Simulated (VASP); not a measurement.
Write the native input for VASP 6.6.1 that does the following.

```yaml
Task: single point
Functional: LDA
Potentials_or_basis: VASP PAW LDA potentials, release 64 (Ta_pv)
Cutoff: 500 eV
k_mesh: 14 × 14 × 14
Occupations: fermi-dirac, width 0.08 eV
Spin: no spin polarisation
Dipole_correction: no
Further_INCAR_settings: ALGO = Normal; EDIFF = 1e-06; NBANDS = 18
```

The structure of Ta lies in POSCAR:

```
Ta
1.0
    0.0000000000      2.3132868426      2.3132868426
    2.3132868426      0.0000000000      2.3132868426
    2.3132868426      2.3132868426      0.0000000000
Ta
2
Direct
   -0.1250000000     -0.1250000000     -0.1250000000
    0.1250000000      0.1250000000      0.1250000000
```

This isn't the form of Ta at room conditions, which is bcc.

One way to write it, as run:

INCAR

```
SYSTEM = Ta
PREC     = Accurate       ! precision mode
ENCUT    = 500            ! plane-wave cutoff, eV
EDIFF    = 1E-6           ! SCF threshold, eV
ISMEAR   = -1             ! smearing method
SIGMA    = 0.08           ! smearing width, eV
LREAL    = .False.        ! projectors in reciprocal space
LASPH    = .True.         ! aspherical terms in the spheres
NELM     = 120            ! most SCF steps
ALGO     = Normal         ! electronic algorithm
ISIF     = 2              ! what is computed and relaxed
LWAVE    = .False.        ! write WAVECAR
LCHARG   = .False.        ! write CHGCAR
NBANDS   = 18             ! bands
GGA_COMPAT= .False.
```

KPOINTS

```
regular mesh
0
Gamma
  14 14 14
  0 0 0
```

Potentials or basis: VASP PAW LDA potentials, release 64 (Ta_pv).

Run with:

```console
$ cat potpaw_LDA.64/Ta_pv/POTCAR > POTCAR
$ mpirun -np 1 vasp_std > vasp.out
```

Results of the run:

```json
{
  "Pressure": "291.7 GPa",
  "Band gap on the k mesh": "zero (bands 11 and 12 overlap by 4.60 eV)"
}
```

Caveat: atoms lie so close that the PAW spheres overlap strongly, which falsifies energies and pressures; the cell stands under pressure; spin-orbit coupling is left out, which moves the levels of the heavy elements.

Wall time 18 s on 1 thread of Intel Xeon 8481C, with other jobs on the host, peak memory 0.15 GiB.
